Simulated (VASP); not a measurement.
A run of VASP 6.6.1:

The input POSCAR:

```
TiTe2
1.0
    3.7751647751      0.0000000000      0.0000000000
   -1.8875823875      3.2693885987      0.0000000000
    0.0000000000      0.0000000000     31.0348229728
Ti Te
1 2
Direct
    0.0000000000      0.0000000000      0.2899968209
    0.3333333333      0.6666666667      0.3445548316
    0.6666666667      0.3333333333      0.2354388102
```

The input INCAR.step1:

```
SYSTEM = TiTe2
ALGO = Normal ; DIPOL = 0.5 0.5 0.290
EDIFF = 1E-5 ; ENCUT = 520
GGA = PE ; IDIPOL = 3
ISIF = 2 ; ISMEAR = -1
LASPH = .TRUE. ; LDIPOL = .TRUE.
LREAL = .FALSE. ; LWAVE = .TRUE.
NBANDS = 19 ; NELM = 60
PREC = Accurate ; SIGMA = 0.02
```

File INCAR.step2:

```
SYSTEM = TiTe2
ALGO = Normal ; DIPOL = 0.5 0.5 0.290
EDIFF = 1E-6 ; ENCUT = 520
GGA = PE ; HFSCREEN = 0.2079
IDIPOL = 3 ; ISIF = 2
ISMEAR = -1 ; ISTART = 1
LASPH = .TRUE. ; LCHARG = .TRUE.
LDIPOL = .TRUE. ; LELF = .TRUE.
LHFCALC = .TRUE. ; LREAL = .FALSE.
LVACPOTAV = .TRUE. ; LVHAR = .TRUE.
LWAVE = .FALSE. ; NBANDS = 19
NELM = 60 ; PREC = Accurate
PRECFOCK = Normal ; SIGMA = 0.02
```

Contents of KPOINTS:

```
k-points
0
G
  6 6 1
  0 0 0
```

Potentials or basis: VASP PAW PBE potentials, release 64 (Ti_sv, Te).

Command:

```console
$ cat potpaw_PBE.64/Ti_sv/POTCAR potpaw_PBE.64/Te/POTCAR > POTCAR
$ cp INCAR.step1 INCAR
$ mpirun -np 1 vasp_std > vasp.out
$ cp INCAR.step2 INCAR
$ mpirun -np 1 vasp_std > vasp.out
```

Hardware: 1 thread of Intel(R) Xeon(R) Platinum 8488C (Sapphire Rapids) (shared host).

**Question.** How long does it take, and how much memory?

**Answer.** It took 51 min on 1 thread of Intel(R) Xeon(R) Platinum 8488C (Sapphire Rapids), on a shared host, peak memory 0.67 GiB. Counts: k points 7.
